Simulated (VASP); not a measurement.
A run of VASP 6.6.1 is set up as follows.

INCAR

```
SYSTEM = ZrTeSe
ALGO     = Normal         ! electronic algorithm
DIPOL    = 0.5 0.5 0.500
EDIFF    = 1E-6           ! SCF threshold, eV
ENCUT    = 400            ! plane-wave cutoff, eV
GGA      = PE             ! functional
GGA_COMPAT= .FALSE.      
IDIPOL   = 3            
ISIF     = 2              ! what is computed and relaxed
ISMEAR   = 0              ! smearing method
IVDW     = 12             ! dispersion correction
LASPH    = .TRUE.         ! aspherical terms in the spheres
LCHARG   = .FALSE.        ! write CHGCAR
LDIPOL   = .TRUE.       
LREAL    = .FALSE.        ! projectors in reciprocal space
LWAVE    = .FALSE.        ! write WAVECAR
NBANDS   = 19             ! bands
NELM     = 120            ! most SCF steps
NELMDL   = -8           
PREC     = Accurate       ! precision mode
SIGMA    = 0.02           ! smearing width, eV
```

KPOINTS

```
k-points
0
G
  12 12 1
  0 0 0
```

File POSCAR:

```
ZrTeSe
1.0
    3.7665602088      0.0000000000      0.0000000000
   -1.8832801044      3.2619368257      0.0000000000
    0.0000000000      0.0000000000     32.0000000000
Zr Se Te
1 1 1
Direct
    0.0000000000      0.0000000000      0.5041685014
    0.3333333333      0.6666666667      0.5533646209
    0.3333333333      0.6666666667      0.4424668776
```

Potentials or basis: VASP PAW PBE potentials, release 64 (Zr_sv, Se, Te).

Command:

```bash
$ cat potpaw_PBE.64/Zr_sv/POTCAR potpaw_PBE.64/Se/POTCAR potpaw_PBE.64/Te/POTCAR > POTCAR
$ mpirun -np 1 vasp_std > vasp.out
```

**Question.** Predict the band gap on the k mesh.

**Answer.** 0.31 eV (least direct gap 0.64 eV).

**Question.** Predict the dispersion energy per atom.

**Answer.** -0.304 eV.

Forces in eV/Å, atoms in the order of the input:
```
Zr   0.000  0.000 -0.002
Se   0.000  0.000  0.021
Te   0.000  0.000 -0.019
```

Caveat: semilocal functionals underestimate gaps, and a narrow one can read as zero; spin-orbit coupling is left out, which moves the levels of the heavy elements.

Cost: the PBE+D3(BJ) single point behind this (3 atoms in its input) needed 3.6 min of wall time on one MPI rank of Intel Xeon Platinum 8259CL (Skylake/Cascade Lake). The host was shared, so the time is rough.
